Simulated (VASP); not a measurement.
Write the native input for VASP 6.6.1 that does the following.

| Quantity | Value |
| --- | --- |
| Task | single point |
| Functional | PBEsol |
| Potentials or basis | VASP PAW PBE potentials, release 64 (Al, N) |
| Cutoff | 520 eV |
| k mesh | 1 × 1 × 1, shifted |
| Occupations | fermi-dirac, width 0.05 eV |
| Spin | collinear spin |
| Dipole correction | no |
| Further INCAR settings | LREAL = Auto; ALGO = Normal; EDIFF = 1e-07; NBANDS = 165; ISYM = 0 |

The structure of AlN (a cell with a defect) lies in POSCAR:

```
AlN
1.0
    8.7554440000      0.0000000000      0.0000000000
    0.0000000000      8.7554440000      0.0000000000
    0.0000000000      0.0000000000      8.7554440000
Al N
31 31
Direct
    0.9995610000      0.0001100000      0.0002780000
    0.9999990000      0.0007460000      0.5009210000
    0.9999960000      0.5007940000      0.0008560000
    0.9961400000      0.4962370000      0.4963800000
    0.5004230000      0.0000020000      0.0001110000
    0.5002800000      0.9999340000      0.4999800000
    0.5002620000      0.4998570000      0.0000650000
    0.2504490000      0.2497900000      0.9996640000
    0.2495010000      0.2496880000      0.4989800000
    0.2500640000      0.7499620000      0.0012270000
    0.2543530000      0.7528380000      0.4980200000
    0.7495220000      0.2500410000      0.0004750000
    0.7505590000      0.2493970000      0.5032050000
    0.7495380000      0.7509860000      0.9992380000
    0.7479690000      0.7483610000      0.5013150000
    0.2504350000      0.9996210000      0.2498430000
    0.2500970000      0.0010210000      0.7500060000
    0.2495200000      0.4990500000      0.2497450000
    0.2538830000      0.4985060000      0.7529150000
    0.7494520000      0.0002320000      0.2502580000
    0.7495920000      0.9990750000      0.7510560000
    0.7505560000      0.5031090000      0.2494560000
    0.7480940000      0.5010490000      0.7486990000
    0.9987000000      0.2494640000      0.2496080000
    0.0009840000      0.2493670000      0.7504760000
    0.0009910000      0.7503530000      0.2495950000
    0.9956870000      0.7533220000      0.7534670000
    0.4978280000      0.2494340000      0.2494950000
    0.5009690000      0.2515220000      0.7494330000
    0.5006660000      0.7490880000      0.2517490000
    0.5021030000      0.7477790000      0.7479740000
    0.1247010000      0.1249870000      0.1250670000
    0.1241690000      0.1242530000      0.6254260000
    0.1240220000      0.6253430000      0.1242720000
    0.6249800000      0.1246070000      0.1247670000
    0.6254780000      0.1243970000      0.6259240000
    0.6254440000      0.6258050000      0.1244730000
    0.6378980000      0.6360970000      0.6365590000
    0.3742290000      0.3749080000      0.1243610000
    0.3614640000      0.3637050000      0.6353120000
    0.3749310000      0.8758690000      0.1246910000
    0.3739640000      0.8749840000      0.6264160000
    0.8758930000      0.3752590000      0.1245420000
    0.8773810000      0.3755500000      0.6266970000
    0.8754340000      0.8752200000      0.1252580000
    0.8774460000      0.8758650000      0.6245770000
    0.3742910000      0.1243310000      0.3750670000
    0.3749230000      0.1245800000      0.8758670000
    0.3615300000      0.6347090000      0.3638110000
    0.3739170000      0.6263680000      0.8751770000
    0.8758500000      0.1243900000      0.3754150000
    0.8754510000      0.1251060000      0.8753350000
    0.8773550000      0.6265490000      0.3757140000
    0.8774780000      0.6244750000      0.8760690000
    0.1237780000      0.3750050000      0.3751140000
    0.1237400000      0.3763650000      0.8757320000
    0.1237250000      0.8757310000      0.3765300000
    0.1254370000      0.8744430000      0.8745140000
    0.6404620000      0.3609100000      0.3610260000
    0.6256450000      0.3750450000      0.8758370000
    0.6255690000      0.8755460000      0.3752550000
    0.6245970000      0.8763190000      0.8764050000
```

One way to write it, as run:

INCAR

```
  PREC = Accurate
  ENCUT = 520
  EDIFF = 1E-7
  ISMEAR = -1
  SIGMA = 0.05
  LREAL = Auto
  LASPH = T
  NELM = 150
  ALGO = Normal
  ISIF = 2
  LWAVE = F
  LCHARG = T
  ISPIN = 2
  MAGMOM = 0 0 0 0.25 0 0 0 0 0 0 0.25 0 0 0 0 0 0 0 0.25 0 0 0 0 0 0 0 0.25 0 0 0 0 0 0 0 0 0 0 0.25 0 0.25 0 0 0 0 0 0 0 0 0.25 0 0 0 0 0 0 0 0 0 0.25 0 0 0
  LORBIT = 11
  GGA = PS
  LELF = T
  LVHAR = T
  ISYM = 0
  NBANDS = 165
```

KPOINTS

```
Automatic mesh
0
Gamma
  1 1 1
  0.25 0.25 0.25
```

Potentials or basis: VASP PAW PBE potentials, release 64 (Al, N).

Run with:

```bash
$ cat potpaw_PBE.64/Al/POTCAR potpaw_PBE.64/N/POTCAR > POTCAR
$ mpirun -np 1 vasp_std > vasp.out
```

It gave:

```json
{"Pressure": "0.7 GPa", "Largest force": "0.400 eV/Å", "Band gap on the k mesh": "0.06 eV", "Net moment": "2.00 μB per cell", "Site moments": "Al -0.00, +0.00 (each value once); N +0.00, +0.02, +0.03, -0.00, +0.23, +0.26, +0.25, +0.37 (each value once) μB", "Valence electrons inside the program's atomic spheres": "Al 0.81, 0.83, 0.80, 0.82 (each value once); N 3.83, 3.84, 3.79, 3.76, 3.74 (each value once)"}
```

Caveat: the smearing spreads over this small gap; semilocal functionals underestimate gaps, and a narrow one can read as zero; the PAW data sets were made with another functional, which shifts forces and pressure a little.

Wall time 100 min on 1 thread of Oxide Virtual Turin-like Processor (shared host), peak memory 1.2 GiB.
